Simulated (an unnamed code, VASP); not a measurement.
## One calculation of Si5Ru, two programs

Contents of INCAR:

```
SYSTEM = Si5Ru
PREC     = Accurate       ! precision mode
ENCUT    = 520            ! plane-wave cutoff, eV
EDIFF    = 1E-7           ! SCF threshold, eV
ISMEAR   = 0              ! smearing method
SIGMA    = 0.1            ! smearing width, eV
LREAL    = .False.        ! projectors in reciprocal space
LASPH    = .True.         ! aspherical terms in the spheres
NELM     = 150            ! most SCF steps
ALGO     = Normal         ! electronic algorithm
ISIF     = 2              ! what is computed and relaxed
LWAVE    = .False.        ! write WAVECAR
LCHARG   = .False.        ! write CHGCAR
ISPIN    = 2              ! spin polarisation
MAGMOM   = 0 0 0 0 0 1    ! initial moments
LORBIT   = 11             ! projections on sites
LMAXMIX  = 4              ! l up to which the mixer works
GGA      = PE             ! functional
NBANDS   = 30             ! bands
```

The input KPOINTS:

```
Automatic mesh
0
Gamma
  6 6 4
  0 0 0
```

File POSCAR:

```
Si5Ru
1.0
    5.0029362700      0.0000000000      0.0000000000
   -2.5014681400      4.3326699100      0.0000000000
    0.0000000000      0.0000000000      4.0647694200
Si Ru
5 1
Direct
    0.3333333300      0.6666666700      0.0000000000
    0.6666666700      0.3333333300      0.0000000000
    0.5000000000      0.0000000000      0.5000000000
    0.5000000000      0.5000000000      0.5000000000
    0.0000000000      0.5000000000      0.5000000000
    0.0000000000      0.0000000000      0.0000000000
```

Input for the unnamed code:

```yaml
crystal:
  lattice:
    - [5.00293627, 0.0, 0.0]
    - [-2.50146814, 4.33266991, 0.0]
    - [0.0, 0.0, 4.06476942]
  atoms:
    - { symbol: Si, position: [0.33333333, 0.66666667, 0.0] }
    - { symbol: Si, position: [0.66666667, 0.33333333, 0.0] }
    - { symbol: Si, position: [0.5, 0.0, 0.5] }
    - { symbol: Si, position: [0.5, 0.5, 0.5] }
    - { symbol: Si, position: [0.0, 0.5, 0.5] }
    - { symbol: Ru, position: [0.0, 0.0, 0.0], spin: 1.0 }
basis:
  ecutwfc: 420
kpoints:
  mp_grid: { grid: [6, 6, 4] }
hamiltonian:
  xc: pbe
scf:
  occupations: { method: gaussian, width: 0.1 }
  lower_state_search: "off"
output:
  forces: true
  stress: true
  eigenvalues: true
  populations: true
magnetization:
  spin_polarized: true
```

Change from the starting cell: species swapped into the LaPt5 type (P6/mmm, No. 191).

Alike in both runs: task single point; functional PBE; k mesh 6 × 6 × 4; occupations gaussian, width 0.1 eV; collinear spin.

```csv
,VASP,unnamed code
version,VASP 6.6.1,unnamed code
potentials or method,"VASP PAW PBE potentials, release 64 (Si, Ru_pv)","scalar-relativistic, plane waves, PAW"
plane-wave cutoff (eV),520,420
valence electrons in the cell,34,36
```

|  | VASP | unnamed code | unnamed code less VASP |
| --- | --- | --- | --- |
| gap on the k mesh at the Fermi level (eV) | none | none | - |
| pressure (GPa) | 1.7 | 1.8 | +0.10 |
| traceless stress, the component that is largest in VASP (GPa) | 8.45 | 8.49 | +0.037 |
| net moment per atom (μB) | 0.00 | 0.00 | 0.000 |

A gap of «none» marks a metal or a gap that the smearing closes. VASP's potentials hold 34 valence electrons a cell and the unnamed code's 36, so a difference there can come from the potentials and not from the codes. The unnamed code's warnings: seeded moment not kept.

The k mesh is coarse, so the values compare programs but aren't converged.

Time and hardware:

- unnamed code: 3.9 s of wall time on 1 thread of an AMD EPYC 9R45 (Zen 5), started by `dft run input.yaml --threads 1 --pin off --max-ram 2560MiB --backend cpu --events-out ev --progress --plain --runs-dir out`.

Each run was timed once on a shared host, so it is rough. A run may also have computed things that aren't shown. The unnamed code was a development build. These times show the scale of the cost.
